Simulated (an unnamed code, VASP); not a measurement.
**Two plane-wave programs on CsCl**

```
CELL_PARAMETERS angstrom
0.00000 3.46256 3.46256
3.46256 0.00000 3.46256
3.46256 3.46256 0.00000
ATOMIC_POSITIONS crystal
Cs 0.00000 0.00000 0.00000
Cl 0.50000 0.50000 0.50000
```

Change from the starting cell: volume scaled by 0.96, PAW files.

Alike in both runs: task electric field gradients; functional LDA; k mesh 6 × 6 × 6; occupations fermi-dirac, width 0.02 eV; no spin polarisation.

```csv
,VASP,unnamed code
version,VASP 6.6.1,unnamed code
potentials or method,"VASP PAW LDA potentials, release 64 (Cs_sv, Cl)","PAW with the unnamed code's default frozen-core files, scalar-relativistic"
plane-wave cutoff (eV),400,420
valence electrons in the cell,16,16
```

```csv
,VASP,unnamed code,unnamed code less VASP
gap on the k mesh at the Fermi level (eV),4.58,4.57,-0.005
pressure (GPa),-1.3,-1.3,-0.04
```

LDA's correlation is that of Perdew and Zunger in VASP and of Perdew and Wang (1992) in the unnamed code.

Spin-orbit coupling is off throughout.

Time and hardware:

- unnamed code: 4.2 s of wall time on 1 thread of an Arm Neoverse V1, started by `dft run input.yaml --threads 1 --pin off --max-ram 3072MiB --backend cpu --events-out ev --progress --plain --runs-dir out`.

Each run was timed once on a shared host, so it is rough. A run may also have computed things that aren't shown. The unnamed code was a development build.
